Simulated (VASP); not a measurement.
# AlN (P6_3mc) in VASP: notebook

Runs on AlN. Level: PBE+D3(BJ). Tasks: single point.

All numbers are computed with VASP 6.6.1; they aren't measurements. Logs are shortened: lines on timing, memory, paths and dates and some standing lists are left out, and cuts for length are marked.

**Experimental background.**

From “Self-assembly of well-separated AlN nanowires directly on sputtered metallic TiN films”, 2019, arxiv:1910.07391, for a bulk crystal of AlN at 10 K: band gap 6.034 eV (an exciton energy, a little under the gap).

The results are compared with them further down.

### 1 The cell of the first run

Symmetry: P6_3mc, No. 186, hexagonal system. Conventional cell: a = 3.195 Å, b = 3.195 Å, c = 5.141 Å, α = 90.00°, β = 90.00°, γ = 120.00°. Al (site symmetry 3m) has 4 N at 1.94 to 1.96 Å within 2.6 Å. N (site symmetry 3m) has 4 Al at 1.94 to 1.96 Å within 2.6 Å.

### 2 Single point, PBE+D3(BJ) (11.36 Å³/atom)

Contents of INCAR:

```
SYSTEM = AlN
  PREC = Accurate
  ENCUT = 600
  EDIFF = 1E-6
  ISMEAR = 0
  SIGMA = 0.02
  LREAL = .FALSE.
  LASPH = .TRUE.
  NELM = 120
  ALGO = Normal
  ISIF = 2
  LWAVE = .FALSE.
  LCHARG = .TRUE.
  GGA = PE
  IVDW = 12
  LELF = .TRUE.
  LVHAR = .TRUE.
  NBANDS = 16
  GGA_COMPAT = .FALSE.
```

Contents of KPOINTS:

```
Automatic mesh
0
G
  9 9 6
  0 0 0
```

Contents of POSCAR:

```
AlN
1.0
    3.1948519414      0.0000000000      0.0000000000
   -1.5974259707      2.7668229426      0.0000000000
    0.0000000000      0.0000000000      5.1405350872
Al N
2 2
Direct
    0.3333333333      0.6666666667     -0.0003673264
    0.6666666667      0.3333333333      0.4996326736
    0.3333333333      0.6666666667      0.3803673264
    0.6666666667      0.3333333333      0.8803673264
```

Potentials or basis: VASP PAW PBE potentials, release 64 (Al, N).

Command:

```
> cat potpaw_PBE.64/Al/POTCAR potpaw_PBE.64/N/POTCAR > POTCAR
> mpirun -np 1 vasp_std > vasp.out
```

OUTCAR:

```text
SYSTEM = AlN
   PREC = Accurate
   ENCUT = 600
   EDIFF = 1E-6
   ISMEAR = 0
   LREAL = .FALSE.
   LASPH = .TRUE.
   NELM = 120
   ISIF = 2
   GGA = PE
   IVDW = 12
 IVDW          = 12

 ion  position               nearest neighbor table
   1  0.333  0.667  1.000-   4 1.94   4 1.94   4 1.94   3 1.96   2 3.16   2 3.16   2 3.16   2 3.16
                             2 3.16   2 3.16
   2  0.667  0.333  0.500-   3 1.94   3 1.94   3 1.94   4 1.96   1 3.16   1 3.16   1 3.16   1 3.16
                             1 3.16   1 3.16
   3  0.333  0.667  0.380-   2 1.94   2 1.94   2 1.94   1 1.96
   4  0.667  0.333  0.880-   1 1.94   1 1.94   1 1.94   2 1.96

  LATTYP: Found a hexagonal cell.
 ALAT       =     3.1948519414
 C/A-ratio  =     1.6090057322

  Lattice vectors:

 A1 = (   3.1948519414,   0.0000000000,   0.0000000000)
 A2 = (  -1.5974259707,   2.7668229426,   0.0000000000)
 A3 = (   0.0000000000,   0.0000000000,   5.1405350872)

Analysis of symmetry for initial positions (statically):
=====================================================================
 Subroutine PRICEL returns:
 Original cell was already a primitive cell.

 Routine SETGRP: Setting up the symmetry group for a
 hexagonal supercell.

 Subroutine GETGRP returns: Found 12 space group operations
 (whereof  6 operations were pure point group operations)
 out of a pool of 24 trial point group operations.

The static configuration has the point symmetry C_3v.
 The point group associated with its full space group is C_6v.

Analysis of symmetry for dynamics (positions and initial velocities):
=====================================================================
 Subroutine PRICEL returns:
 Original cell was already a primitive cell.

 Routine SETGRP: Setting up the symmetry group for a
 hexagonal supercell.

 Subroutine GETGRP returns: Found 12 space group operations
 (whereof  6 operations were pure point group operations)
 out of a pool of 24 trial point group operations.

The dynamic configuration has the point symmetry C_3v.
 The point group associated with its full space group is C_6v.

 Subroutine INISYM returns: Found 12 space group operations
 (whereof  6 operations are pure point group operations),
 and found     1 'primitive' translations

----------------------------------------------------------------------------------------

                                     Primitive cell

  volume of cell :      45.4402

  direct lattice vectors                    reciprocal lattice vectors
     3.194851941  0.000000000  0.000000000     0.313003550  0.180712684  0.000000000
    -1.597425971  2.766822943  0.000000000     0.000000000  0.361425368  0.000000000
[... 97 lines left out ...]
   POTIM  = 0.5000    time-step for ionic-motion
   TEBEG  =    0.0;   TEEND  =   0.0 temperature during run
   PSTRESS=    0.0 pullay stress
   NELECT =      16.0000    total number of electrons
   NUPDOWN=      -1.0000    fix difference up-down
   EMIN   =  10.00;   EMAX   =-10.00  energy-range for DOS
   EFERMI =   0.00;   METHOD = LEGACY
   ISMEAR =     0;   SIGMA  =   0.02  broadening in eV -4-tet -1-fermi 0-gaus
   EFERMI_NEDOS =   21; number of points for ismear=-14 and -15
   IALGO  =     38    algorithm
   IMIX   =      4    mixing-type and parameters
     AMIX     =   0.40;   BMIX     =  1.00
     AMIX_MAG =   1.60;   BMIX_MAG =  1.00
  volume/ion in A,a.u.               =      11.36        76.66
  Fermi-wavevector in a.u.,A,eV,Ry     =   1.156027  2.184574 18.182808  1.336399
  Thomas-Fermi vector in A             =   2.292651
   LORBIT       =      0    0 simple, 1 ext, 2 COOP (PROOUT), +10 PAW based schemes
   GGA     = PE    functional components
   LHFCALC =     F    Hartree Fock is set to
   AEXX    =    0.0000 exact exchange contribution
   IVDW    =    12    specifies the selected vdW correction
   LEPSILON=     F    determine dielectric tensor
   LRPA    =     F    only Hartree local field effects (RPA)
 non-spin polarized calculation
 Gauss-broadening in eV      SIGMA  =   0.02
  energy-cutoff  :      600.00
  volume of cell :       45.44
 maximum number of plane-waves:      1538
 NGX is ok and might be reduce to    28

 number of electron      15.9999998 magnetization

 Free energy of the ion-electron system (eV)
  ---------------------------------------------------
  ext. energy  EPLUGINS =         0.00000000
  ---------------------------------------------------
  free energy    TOTEN  =       -29.67630169 eV

  energy without entropy =      -29.67630169  energy(sigma->0) =      -29.67630169

 E-fermi :   5.4594     XC(G=0): -10.5493

 val. band max:        5.3421062340   @ k =   0.0000   0.0000   0.0000
 cond. band min:       8.8489580610   @ k =   0.0000   0.0000   0.0000
 fundamental gap:      3.5068518270
 Fermi energy:         5.4593715509

 k-point     1 :       0.0000    0.0000    0.0000
  band No.  band energies     occupation
      1      -9.3279      2.00000
      2      -7.4502      2.00000
      3      -0.2735      2.00000
      4       4.5680      2.00000
      5       4.5680      2.00000
      6       5.1847      2.00000
[... 433 lines left out ...]
      3       1.0288      2.00000
      4       1.3556      2.00000
      5       1.3556      2.00000
      6       2.8733      2.00000
[... 8 lines left out ...]
     15      17.9161      0.00000
     16      19.3467      0.00000

 [... further k-points ...]

------------------------ aborting loop because EDIFF is reached ----------------------------------------

 Edisp (eV)   -0.98464

 E8    (eV) :    -0.3844

  FORCE on cell =-STRESS in cart. coord.  units (eV):
  Direction    XX          YY          ZZ          XY          YZ          ZX
  --------------------------------------------------------------------------------------
  -------------------------------------------------------------------------------------
  Total      -4.24922    -4.24922    -4.25564     0.00000     0.00000     0.00000
  in kB    -149.82328  -149.82328  -150.04959     0.00000     0.00000     0.00000
  external pressure =     -149.90 kB  Pullay stress =        0.00 kB

 VOLUME and BASIS-vectors are now :
 -----------------------------------------------------------------------------
  energy-cutoff  :      600.00
  volume of cell :       45.44
      direct lattice vectors                 reciprocal lattice vectors
     3.194851941  0.000000000  0.000000000     0.313003550  0.180712684  0.000000000
    -1.597425971  2.766822943  0.000000000     0.000000000  0.361425368  0.000000000
     0.000000000  0.000000000  5.140535087     0.000000000  0.000000000  0.194532278

 POSITION                                       TOTAL-FORCE (eV/Angst)
 -----------------------------------------------------------------------------------
     -0.00000      1.84455      5.13865         0.000000     -0.000000      0.008128
      1.59743      0.92227      2.56838         0.000000     -0.000000      0.008128
     -0.00000      1.84455      1.95529         0.000000     -0.000000     -0.008128
      1.59743      0.92227      4.52556        -0.000000      0.000000     -0.008128
 -----------------------------------------------------------------------------------
    total drift:                               -0.000000      0.000000     -0.001001

  FREE ENERGIE OF THE ION-ELECTRON SYSTEM (eV)
  ---------------------------------------------------
  free  energy   TOTEN  =       -30.6609378615 eV

  energy  without entropy=      -30.6609378615  energy(sigma->0) =      -30.66093786
```

OSZICAR:

```text
N       E                     dE             d eps       ncg     rms          rms(c)
DAV:   1     0.502323718141E+02    0.50232E+02   -0.78786E+03  1536   0.997E+02
DAV:   2    -0.295806769642E+02   -0.79813E+02   -0.72545E+02  2176   0.203E+02
DAV:   3    -0.341013733494E+02   -0.45207E+01   -0.45021E+01  1976   0.508E+01
DAV:   4    -0.341324855719E+02   -0.31112E-01   -0.31110E-01  1888   0.461E+00
DAV:   5    -0.341329057339E+02   -0.42016E-03   -0.42016E-03  1992   0.529E-01    0.117E+01
DAV:   6    -0.296529553295E+02    0.44800E+01   -0.10741E+01  1920   0.244E+01    0.395E+00
DAV:   7    -0.296887514546E+02   -0.35796E-01   -0.63885E-01  1632   0.569E+00    0.281E+00
DAV:   8    -0.296818549562E+02    0.68965E-02   -0.71365E-02  1728   0.262E+00    0.702E-01
DAV:   9    -0.296757176107E+02    0.61373E-02   -0.13132E-02  2032   0.882E-01    0.269E-01
DAV:  10    -0.296764333079E+02   -0.71570E-03   -0.28964E-03  1712   0.344E-01    0.162E-01
DAV:  11    -0.296762979971E+02    0.13531E-03   -0.27164E-04  1744   0.131E-01    0.391E-02
DAV:  12    -0.296763017813E+02   -0.37842E-05   -0.17921E-05  1816   0.334E-02    0.834E-03
DAV:  13    -0.296763016902E+02    0.91099E-07   -0.67315E-06  1800   0.208E-02
   1 F= -.30660938E+02 E0= -.30660938E+02  d E =-.272705E-19
```

It took 30 s on 1 thread of Intel Xeon (Emerald Rapids), shared host; peak memory 0.2 GiB.

Results:

```
Free energy                : -30.6609 eV
Pressure                   : -15.0 GPa
Largest force              : 0.008 eV/Å
Band gap on the k mesh     : 3.51 eV
Dispersion energy per atom : -0.246 eV
```

Forces in eV/Å, atoms in the order of the input:
```
Al   0.000  0.000  0.008
Al   0.000  0.000  0.008
N    0.000  0.000 -0.008
N    0.000  0.000 -0.008
```

Levels at points of the mesh, in eV from the valence-band top:
```csv
k point,band 4,band 5,band 6,band 7,band 8,band 9,band 10,band 11,band 12,band 13
"(0.00, 0.00, 0.00)",-0.77,-0.77,-0.16,-0.16,0.00,3.51,6.01,9.94,10.61,10.61
"(0.00, 0.00, 0.50)",-3.20,-0.47,-0.47,-0.47,-0.47,5.79,5.79,9.65,9.65,10.93
```

Caveat: the cell stands under tension.

### 3 Single point, PBE+D3(BJ)

This run uses another cell than the first one, of 10.45 Å³/atom.

Contents of INCAR:

```
SYSTEM = AlN
ALGO = Normal ; EDIFF = 1E-6
ENCUT = 600 ; GGA = PE
GGA_COMPAT = .False. ; ISIF = 2
ISMEAR = 0 ; IVDW = 12
LASPH = .True. ; LCHARG = .True.
LELF = .True. ; LREAL = .False.
LVHAR = .True. ; LWAVE = .False.
NBANDS = 16 ; NELM = 120
PREC = Accurate ; SIGMA = 0.1
```

Contents of KPOINTS:

```
k-points
0
Gamma
  6 6 4
  0 0 0
```

Contents of POSCAR:

```
AlN
1.0
    3.1130000000      0.0000000000      0.0000000000
   -1.5565000000      2.6959370820      0.0000000000
    0.0000000000      0.0000000000      4.9810000000
Al N
2 2
Direct
    0.3333333333      0.6666666667      0.0000000000
    0.6666666667      0.3333333333      0.5000000000
    0.3333333333      0.6666666667      0.3800000000
    0.6666666667      0.3333333333      0.8800000000
```

Potentials or basis: VASP PAW PBE potentials, release 64 (Al, N).

Command:

```
> cat potpaw_PBE.64/Al/POTCAR potpaw_PBE.64/N/POTCAR > POTCAR
> mpirun -np 1 vasp_std > vasp.out
```

Run time: 15 s. Hardware: 1 thread of Intel Xeon 8481C, shared host; peak memory 0.19 GiB.

Results (log left out):

| Property | Result |
| --- | --- |
| Free energy | -30.8463 eV |
| Pressure | -0.9 GPa |
| Largest force | 0.129 eV/Å |
| Band gap on the k mesh | 4.22 eV |
| Dispersion energy per atom | -0.268 eV |

Forces in eV/Å, atoms in the order of the input:
```
Al   0.000  0.000 -0.129
Al   0.000  0.000 -0.129
N    0.000  0.000  0.129
N    0.000  0.000  0.129
```

Stress tensor (GPa, compression positive):
```
-1.47  0.00  0.00
 0.00 -1.47  0.00
 0.00  0.00  0.20
```

Levels at points of the mesh, in eV from the valence-band top:
| k point | band 5 | band 6 | band 7 | band 8 | band 9 | band 10 | band 11 | band 12 |
| --- | --- | --- | --- | --- | --- | --- | --- | --- |
| (0.00, 0.00, 0.00) | -0.83 | -0.18 | -0.18 | 0.00 | 4.22 | 6.66 | 10.61 | 11.16 |
| (0.50, 0.00, 0.00) | -3.33 | -2.06 | -1.77 | -0.66 | 5.82 | 5.83 | 8.20 | 10.30 |
| (0.00, 0.00, 0.50) | -0.52 | -0.52 | -0.52 | -0.52 | 6.47 | 6.47 | 10.34 | 10.34 |
| (0.50, 0.00, 0.50) | -1.44 | -1.44 | -1.35 | -1.35 | 5.33 | 5.33 | 9.29 | 9.29 |

### 4 Against experiment

Step 3. A measured gap of AlN is 6.034 eV (an exciton energy, a little under the gap; 10 K; quoted in “Self-assembly of well-separated AlN nanowires directly on sputtered metallic TiN films”, 2019, arxiv:1910.07391); the calculated 4.22 eV misses it by -1.81 eV. 2 values of this kind are on record (6.034 to 6.0343 eV); this one was drawn at random. The value is that of PBE+D3(BJ), without temperature or zero-point motion. Semilocal functionals fall short of measured gaps as a rule.
